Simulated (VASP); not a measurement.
# As in VASP: single point with PBE0

Aim: the single point of As with PBE0.

Program: VASP 6.6.1. These are calculated values, not measurements. Logs are shortened: lines on timing, memory, paths and dates and some standing lists are left out, and cuts for length are marked.

## (1) The cell of the first run

The cell holds a sheet with vacuum, 2 atoms: a = 3.571 Å, b = 3.571 Å, c = 17.398 Å, α = 90.00°, β = 90.00°, γ = 120.00°.

## (2) Single point, PBE0

Contents of POSCAR:

```
As
1.0
    3.5708954811      0.0000000000      0.0000000000
   -1.7854477405      3.0924862009      0.0000000000
    0.0000000000      0.0000000000     17.3982477057
As
2
Direct
    0.3333333333      0.6666666667      0.4598164215
    0.6666666667      0.3333333333      0.5401835785
```

Contents of INCAR.step1:

```
PREC = Accurate
ENCUT = 400
EDIFF = 1E-5
ISMEAR = 0
SIGMA = 0.03
LREAL = False
LASPH = True
NELM = 120
ALGO = Normal
ISIF = 2
LWAVE = True
LDIPOL = True
IDIPOL = 3
DIPOL = 0.5 0.5 0.500
NBANDS = 12
GGA = PE
GGA_COMPAT = False
NELMDL = -8
```

Contents of INCAR.step2:

```
PREC = Accurate
ENCUT = 400
EDIFF = 1E-6
ISMEAR = 0
SIGMA = 0.03
LREAL = False
LASPH = True
NELM = 120
ALGO = Normal
ISIF = 2
LWAVE = False
LCHARG = True
LDIPOL = True
IDIPOL = 3
DIPOL = 0.5 0.5 0.500
GGA = PE
LHFCALC = True
AEXX = 0.25
PRECFOCK = Normal
LELF = True
LVHAR = True
LVACPOTAV = True
NBANDS = 12
ISTART = 1
GGA_COMPAT = False
```

Contents of KPOINTS:

```
regular mesh
0
Gamma
  6 6 1
```

Potentials or basis: VASP PAW PBE potentials, release 64 (As).

Started as:

```sh
> cat potpaw_PBE.64/As/POTCAR > POTCAR
> cp INCAR.step1 INCAR
> mpirun -np 1 vasp_std > vasp.out
> cp INCAR.step2 INCAR
> mpirun -np 1 vasp_std > vasp.out
```

OUTCAR:

```text
PREC = Accurate
   ENCUT = 400
   EDIFF = 1E-6
   ISMEAR = 0
   LREAL = False
   LASPH = True
   NELM = 120
   ISIF = 2
   GGA = PE
   LHFCALC = True
   AEXX = 0.25
   PRECFOCK = Normal
   ISTART = 1

 ion  position               nearest neighbor table
   1  0.333  0.667  0.460-   2 2.49   2 2.49   2 2.49
   2  0.667  0.333  0.540-   1 2.49   1 2.49   1 2.49

  LATTYP: Found a hexagonal cell.
 ALAT       =     3.5708954811
 C/A-ratio  =     4.8722366134

  Lattice vectors:

 A1 = (   3.5708954811,   0.0000000000,   0.0000000000)
 A2 = (  -1.7854477405,   3.0924862009,   0.0000000000)
 A3 = (   0.0000000000,   0.0000000000,  17.3982477057)

Analysis of symmetry for initial positions (statically):
=====================================================================
 Subroutine PRICEL returns:
 Original cell was already a primitive cell.

 Routine SETGRP: Setting up the symmetry group for a
 hexagonal supercell.

 Subroutine GETGRP returns: Found 12 space group operations
 (whereof 12 operations were pure point group operations)
 out of a pool of 24 trial point group operations.

The static configuration has the point symmetry D_3d.

Analysis of symmetry for dynamics (positions and initial velocities):
=====================================================================
 Subroutine PRICEL returns:
 Original cell was already a primitive cell.

 Routine SETGRP: Setting up the symmetry group for a
 hexagonal supercell.

 Subroutine GETGRP returns: Found 12 space group operations
 (whereof 12 operations were pure point group operations)
 out of a pool of 24 trial point group operations.

The dynamic configuration has the point symmetry D_3d.

 Subroutine INISYM returns: Found 12 space group operations
 (whereof 12 operations are pure point group operations),
 and found     1 'primitive' translations

----------------------------------------------------------------------------------------

                                     Primitive cell

  volume of cell :     192.1279

  direct lattice vectors                    reciprocal lattice vectors
     3.570895481  0.000000000  0.000000000     0.280041801  0.161682209  0.000000000
    -1.785447740  3.092486201  0.000000000     0.000000000  0.323364418  0.000000000
     0.000000000  0.000000000 17.398247706     0.000000000  0.000000000  0.057477053

  length of vectors
     3.570895481  3.570895481 17.398247706     0.323364418  0.323364418  0.057477053

  position of ions in fractional coordinates (direct lattice)
     0.333333333  0.666666667  0.459816422
     0.666666667  0.333333333  0.540183578

  ion indices of the primitive-cell ions
   primitive index   ion index
                 1           1
                 2           2

----------------------------------------------------------------------------------------

 KPOINTS: regular mesh

Automatic generation of k-mesh.
 Grid dimensions read from file:
 generate k-points for:    6    6    1

 Generating k-lattice:

  Cartesian coordinates                     Fractional coordinates (reciprocal lattice)
     0.046673633  0.026947035  0.000000000     0.166666667  0.000000000  0.000000000
     0.000000000  0.053894070  0.000000000     0.000000000  0.166666667  0.000000000
     0.000000000  0.000000000  0.057477053     0.000000000  0.000000000  1.000000000

  Length of vectors
     0.053894070  0.053894070  0.057477053

  Shift w.r.t. Gamma in fractional coordinates (k-lattice)
     0.000000000  0.000000000  0.000000000

 Subroutine IBZKPT returns following result:
 ===========================================

 Found      7 irreducible k-points:

 Following reciprocal coordinates:
            Coordinates               Weight
  0.000000  0.000000  0.000000      1.000000
  0.166667  0.000000  0.000000      6.000000
  0.333333  0.000000  0.000000      6.000000
  0.500000  0.000000  0.000000      3.000000
  0.166667  0.166667  0.000000      6.000000
  0.333333  0.166667  0.000000     12.000000
  0.333333  0.333333  0.000000      2.000000
   k-points           NKPTS =      7   k-points in BZ     NKDIM =     36   number of bands    NBANDS=     12
   number of dos      NEDOS =    301   number of ions     NIONS =      2
   total plane-waves  NPLWV =  69120
   dimension x,y,z NGX =    24 NGY =   24 NGZ =  120
   dimension x,y,z NGXF=    48 NGYF=   48 NGZF=  240
   ions per type =               2
   NGX,Y,Z   is equivalent  to a cutoff of  11.17, 11.17, 11.47 a.u.
   NGXF,Y,Z  is equivalent  to a cutoff of  22.35, 22.35, 22.93 a.u.
 SYSTEM =  unknown system
   PREC   = accura    normal or accurate (medium, high low for compatibility)
   ISTART =      1    job   : 0-new  1-cont  2-samecut
   ICHARG =      0    charge: 1-file 2-atom 10-const
   ISPIN  =      1    spin polarized calculation?
   LNONCOLLINEAR =      F non collinear calculations
   LSORBIT =      F    spin-orbit coupling
   LASPH  =      T    aspherical Exc in radial PAW
   ENCUT  =  400.0 eV  29.40 Ry    5.42 a.u.   5.82  5.82 28.37*2*pi/ulx,y,z
   NELM   =    120;   NELMIN=  2; NELMDL=  0     # of ELM steps
   EDIFF  = 0.1E-05   stopping-criterion for ELM
   LREAL  =      F    real-space projection
   EDIFFG = 0.1E-04   stopping-criterion for IOM
   NSW    =      0    number of steps for IOM
   IBRION =     -1    ionic relax: 0-MD 1-quasi-New 2-CG
   NFREE  =      0    steps in history (QN), initial steepest desc. (CG)
   ISIF   =      2    stress and relaxation
   ISYM   =      3    0-nonsym 1-usesym 2-fastsym
   POTIM  = 0.5000    time-step for ionic-motion
   TEBEG  =    0.0;   TEEND  =   0.0 temperature during run
   PSTRESS=    0.0 pullay stress
   NELECT =      10.0000    total number of electrons
   NUPDOWN=      -1.0000    fix difference up-down
   EMIN   =  10.00;   EMAX   =-10.00  energy-range for DOS
   EFERMI =   0.00;   METHOD = LEGACY
   ISMEAR =     0;   SIGMA  =   0.03  broadening in eV -4-tet -1-fermi 0-gaus
   EFERMI_NEDOS =   21; number of points for ismear=-14 and -15
   IALGO  =     38    algorithm
   IMIX   =      1    mixing-type and parameters
     AMIX     =   0.40;   BMIX     =  1.00
     AMIX_MAG =   1.60;   BMIX_MAG =  1.00
  volume/ion in A,a.u.               =      96.06       648.27
  Fermi-wavevector in a.u.,A,eV,Ry     =   0.611239  1.155075  5.083322  0.373614
  Thomas-Fermi vector in A             =   1.667092
   LORBIT       =      0    0 simple, 1 ext, 2 COOP (PROOUT), +10 PAW based schemes
   GGA     = PE    functional components
   LHFCALC =     T    Hartree Fock is set to
   PRECFOCK=normal    Normal, Fast or Accurate (Low or Medium for compatibility)
   ENCUT4O =  -1.0   cutoff for four orbital integrals eV
   NKREDX  =     1    reduce k-point grid by
   NKREDY  =     1    reduce k-point grid by
   NKREDZ  =     1    reduce k-point grid by
   AEXX    =    0.2500 exact exchange contribution
   HFSCREEN=    0.0000 screening length (either q_TF or 0.3 A-1)
   HFSCREENC=   0.0000 screening length for correlation (either q_TF or 0.3 A-1)
   ENCUTFOCK=  -1.0 apply spherical cutoff to Coloumb kernel
   IVDW    =     0    specifies the selected vdW correction
   LEPSILON=     F    determine dielectric tensor
   LRPA    =     F    only Hartree local field effects (RPA)
 non-spin polarized calculation
 Gauss-broadening in eV      SIGMA  =   0.03
  energy-cutoff  :      400.00
  volume of cell :      192.13
 maximum number of plane-waves:      3508
 NGX is ok and might be reduce to    24

 number of electron       9.9999999 magnetization

 dipolmoment           0.000000      0.000000     -0.000000 electrons x Angstroem

 Free energy of the ion-electron system (eV)
  ---------------------------------------------------
  ext. energy  EPLUGINS =         0.00000000
  ---------------------------------------------------
  free energy    TOTEN  =       -12.35940124 eV

  energy without entropy =      -12.35940124  energy(sigma->0) =      -12.35940124

 E-fermi :  -3.7065     XC(G=0):  -2.3071

 val. band max:       -3.8554818862   @ k =   0.0000   0.0000   0.0000
 cond. band min:      -1.0091816302   @ k =   0.3333   0.0000   0.0000
 fundamental gap:      2.8463002561
 Fermi energy:        -3.7064875960

 k-point     1 :       0.0000    0.0000    0.0000
  band No.  band energies     occupation
      1     -19.0229      2.00000
      2     -11.9315      2.00000
      3      -4.6585      2.00000
      4      -3.8555      2.00000
      5      -3.8555      2.00000
      6      -0.3664      0.00000
      7       1.1603      0.00000
      8       1.1603      0.00000
      9       2.1487      0.00000
     10       2.1576      0.00000
     11       3.2598      0.00000
     12       4.0820      0.00000

 k-point     2 :       0.1667    0.0000    0.0000
  band No.  band energies     occupation
      1     -18.6059      2.00000
      2     -11.8791      2.00000
      3      -6.3426      2.00000
      4      -4.6061      2.00000
      5      -4.4820      2.00000
      6      -0.2169      0.00000
      7       1.7659      0.00000
      8       1.8724      0.00000
      9       2.5700      0.00000
     10       2.7929      0.00000
     11       3.6880      0.00000
     12       4.5148      0.00000

 k-point     3 :       0.3333    0.0000    0.0000
  band No.  band energies     occupation
      1     -17.4197      2.00000
      2     -12.6404      2.00000
      3      -8.0604      2.00000
      4      -5.6189      2.00000
      5      -4.8028      2.00000
      6      -1.0092      0.00000
      7       1.4175      0.00000
      8       2.3039      0.00000
      9       3.6864      0.00000
     10       3.8212      0.00000
     11       4.5679      0.00000
     12       5.5911      0.00000

 k-point     4 :       0.5000    0.0000    0.0000
  band No.  band energies     occupation
      1     -16.2265      2.00000
      2     -14.0431      2.00000
      3      -7.7741      2.00000
      4      -6.0068      2.00000
      5      -5.7218      2.00000
      6      -0.5858      0.00000
      7       0.5836      0.00000
      8       2.2694      0.00000
      9       3.7497      0.00000
     10       5.7285      0.00000
     11       5.8110      0.00000
     12       6.0472      0.00000

 k-point     5 :       0.1667    0.1667    0.0000
  band No.  band energies     occupation
      1     -17.7965      2.00000
      2     -12.2094      2.00000
      3      -7.5830      2.00000
      4      -6.3956      2.00000
      5      -4.4369      2.00000
      6       0.2711      0.00000
      7       1.1265      0.00000
      8       2.5215      0.00000
      9       3.4344      0.00000
     10       3.4469      0.00000
     11       4.2662      0.00000
     12       5.2659      0.00000

 k-point     6 :       0.3333    0.1667    0.0000
  band No.  band energies     occupation
      1     -16.3685      2.00000
      2     -13.6606      2.00000
      3      -8.0152      2.00000
      4      -7.0216      2.00000
      5      -5.2989      2.00000
      6       0.1310      0.00000
      7       1.1055      0.00000
      8       2.0491      0.00000
      9       4.5182      0.00000
     10       5.0079      0.00000
     11       5.3617      0.00000
     12       6.4051      0.00000

 k-point     7 :       0.3333    0.3333    0.0000
  band No.  band energies     occupation
      1     -14.9542      2.00000
      2     -14.9542      2.00000
      3      -8.8604      2.00000
      4      -6.1951      2.00000
      5      -6.1951      2.00000
      6      -0.6429      0.00000
      7       2.2555      0.00000
      8       2.2555      0.00000
      9       5.6111      0.00000
     10       6.6714      0.00000
     11       6.6714      0.00000
     12       7.3336      0.00000

------------------------ aborting loop because EDIFF is reached ----------------------------------------

  FORCE on cell =-STRESS in cart. coord.  units (eV):
  Direction    XX          YY          ZZ          XY          YZ          ZX
  --------------------------------------------------------------------------------------
  -------------------------------------------------------------------------------------
  Total       -0.3431705     -0.3431705     -0.7214031     -0.0000000     -0.0000000      0.0000000
  in kB       -2.8617400     -2.8617400     -6.0158659     -0.0000000     -0.0000000      0.0000000
  external PRESSURE =      -3.9131153 kB  Pullay stress =       0.0000000 kB

 VOLUME and BASIS-vectors are now :
 -----------------------------------------------------------------------------
  energy-cutoff  :      400.00
  volume of cell :      192.13
      direct lattice vectors                 reciprocal lattice vectors
     3.570895481  0.000000000  0.000000000     0.280041801  0.161682209  0.000000000
    -1.785447740  3.092486201  0.000000000     0.000000000  0.323364418  0.000000000
     0.000000000  0.000000000 17.398247706     0.000000000  0.000000000  0.057477053

 POSITION                                       TOTAL-FORCE (eV/Angst)
 -----------------------------------------------------------------------------------
     -0.00000      2.06166      8.00000        -0.000000      0.000000      0.487634
      1.78545      1.03083      9.39825         0.000000     -0.000000     -0.487634
 -----------------------------------------------------------------------------------
    total drift:                               -0.000000     -0.000000     -0.000000

  FREE ENERGIE OF THE ION-ELECTRON SYSTEM (eV)
  ---------------------------------------------------
  free  energy   TOTEN  =       -12.3594012373 eV

  energy  without entropy=      -12.3594012373  energy(sigma->0) =      -12.35940124

 vacuum level on the upper side and lower side of the slab         2.199         2.199
```

It took 2.7 min on 1 thread of Intel Xeon (Emerald Rapids), shared host; peak memory 0.25 GiB.

Results:

```yaml
Free_energy: -12.3594 eV
Largest_force: 0.488 eV/Å
Band_gap_on_the_k_mesh: 2.85 eV (least direct gap 3.49 eV)
```

Forces in eV/Å, atoms in the order of the input:
```
As   0.000  0.000  0.488
As   0.000  0.000 -0.488
```

Caveat: the PAW data sets were made with another functional, which shifts forces and pressure a little.
